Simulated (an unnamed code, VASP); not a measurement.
**Two plane-wave programs on Ca2HfH8**

```xyz
11
Lattice="3.2390 -3.2390 0.0000 3.2390 3.2390 0.0000 0.0000 0.0000 5.9548" Properties=species:S:1:pos:R:3 pbc="T T T"
Ca    0.0000    0.0000    0.0000
Ca    3.2390    0.0000    1.4887
Hf    0.0000    0.0000    2.9774
H     3.2390   -1.2632    0.0000
H     3.2390   -1.2632    2.9774
H     3.2390    1.2632    0.0000
H     3.2390    1.2632    2.9774
H     5.2147    0.0000    1.4887
H     5.2147    0.0000    4.4661
H     1.2632    0.0000    1.4887
H     1.2632    0.0000    4.4661
```

Change from the starting cell: ordered mixture with vacancies on the cation sites of rutile (Cmm2, No. 35).

Alike in both runs: task relaxation of cell and atoms; functional PBE; k mesh 4 × 4 × 4; occupations gaussian, width 0.1 eV; no spin polarisation.

|  | VASP | unnamed code |
| --- | --- | --- |
| version | VASP 6.6.1 | unnamed code |
| potentials or method | VASP PAW PBE potentials, release 64 (Ca_sv, Hf_pv, H) | scalar-relativistic, plane waves, PAW |
| plane-wave cutoff (eV) | 600 | 420 |
| valence electrons in the cell | 38 | 54 |

VASP gave:

| Property | Result |
| --- | --- |
| gap on the k mesh at the Fermi level, each at its own relaxed structure (eV) | 1.11 |
| relaxed volume (Å³/atom) | 16.27 |
| relaxed length of the cell vector where the two differ most in proportion (Å) | 5.021 |

Q: Estimate the unnamed code's values.

A: gap on the k mesh at the Fermi level, each at its own relaxed structure (eV): 1.15; relaxed volume (Å³/atom): 16.41; relaxed length of the cell vector where the two differ most in proportion (Å): 5.041.

VASP's potentials hold 38 valence electrons a cell and the unnamed code's 54, so a difference there can come from the potentials and not from the codes.

Neither program's run includes spin-orbit coupling. Noted on VASP's run: the volume moved by over 15 %.

How long it took:

- unnamed code: 287 s of wall time on 1 thread of an Arm Neoverse N1, started by `dft run input.yaml --threads 1 --pin off --max-ram 2560MiB --backend cpu --events-out ev --progress --plain --runs-dir out`.

Each time is that of a single run on a host shared with other jobs, which can slow it. The unnamed code's time covers its whole relaxation, of 13 steps. The unnamed code was a development build.
